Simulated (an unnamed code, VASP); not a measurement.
**One calculation of ZrS2, two programs**

```
CELL_PARAMETERS angstrom
3.60091 0.00000 0.00000
-1.80046 3.11848 0.00000
0.00000 0.00000 5.91542
ATOMIC_POSITIONS crystal
Zr 0.00000 0.00000 0.00000
S 0.33333 0.66667 0.24958
S 0.66667 0.33333 0.75042
```

Change from the starting cell: epitaxial_xy strain -2.0%.

Alike in both runs: task single point; functional r2SCAN; k mesh 12 × 12 × 4; occupations fermi-dirac, width 0.02 eV; non-collinear spin, spin-orbit coupling.

|  | VASP | unnamed code |
| --- | --- | --- |
| version | VASP 6.6.1 | unnamed code |
| potentials or method | VASP PAW PBE potentials, release 64 (Zr_sv, S) | plane waves, PAW |
| plane-wave cutoff (eV) | 550 | 500 |
| valence electrons in the cell | 24 | 24 |

```csv
,VASP,unnamed code,unnamed code less VASP
pressure (GPa),3.3,3.3,+0.04
"traceless stress, the component that is largest in VASP (GPa)",-2.37,-2.40,-0.029
rms of the force components (eV/Å),0.019,0.020,+0.0008
```

VASP's potentials were made for PBE, not for r2SCAN. Atom by atom the forces differ by 0.001 eV/Å (rms over components).

Time and hardware:

- unnamed code: 15 s of wall time on 1 NVIDIA H100 GPU, with 2 threads of an AMD EPYC 7R13 (Zen 3).

Each run was timed once on a shared host, so it is rough. A run may also have computed things that aren't shown. The unnamed code was a development build.
